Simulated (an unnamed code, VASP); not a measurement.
## MgCd3S4 in VASP and in the unnamed code

```
CELL_PARAMETERS angstrom
-2.84091 2.84091 5.68183
2.84091 -2.84091 5.68183
2.84091 2.84091 -5.68183
ATOMIC_POSITIONS crystal
Mg 0.50000 0.50000 0.00000
Cd 0.00000 0.00000 0.00000
Cd 0.75000 0.25000 0.50000
Cd 0.25000 0.75000 0.50000
S 0.75000 0.75000 0.00000
S 0.50000 0.00000 0.50000
S 0.25000 0.25000 0.00000
S 0.00000 0.50000 0.50000
```

Alike in both runs: task relaxation of cell and atoms; functional PBE; k mesh 4 × 4 × 4; occupations gaussian, width 0.1 eV; no spin polarisation.

|  | VASP | unnamed code |
| --- | --- | --- |
| version | VASP 6.6.1 | unnamed code |
| potentials or method | VASP PAW PBE potentials, release 64 (Mg, Cd, S) | scalar-relativistic, plane waves, PAW |
| plane-wave cutoff (eV) | 600 | 420 |
| valence electrons in the cell | 62 | 94 |

The unnamed code gave:

- gap on the k mesh at the Fermi level, each at its own relaxed structure (eV): 0.25
- relaxed volume (Å³/atom): 20.13
- relaxed length of the cell vector where the two differ most in proportion (Å): 6.665

Estimate VASP's values.

gap on the k mesh at the Fermi level, each at its own relaxed structure (eV): 0.25; relaxed volume (Å³/atom): 20.20; relaxed length of the cell vector where the two differ most in proportion (Å): 6.674.

VASP's potentials hold 62 valence electrons a cell and the unnamed code's 94, so a difference there can come from the potentials and not from the codes.

How long it took:

- unnamed code: 62 s of wall time on 1 thread of an AMD EPYC (Zen 3), started by `dft run input.yaml --threads 1 --pin off --max-ram 2560MiB --backend cpu --events-out ev --progress --plain --runs-dir out`.

Each time is that of a single run on a shared host, so it is rough. The unnamed code's time covers its whole relaxation, of 5 steps. The unnamed code was a development build. These times show the scale of the cost.
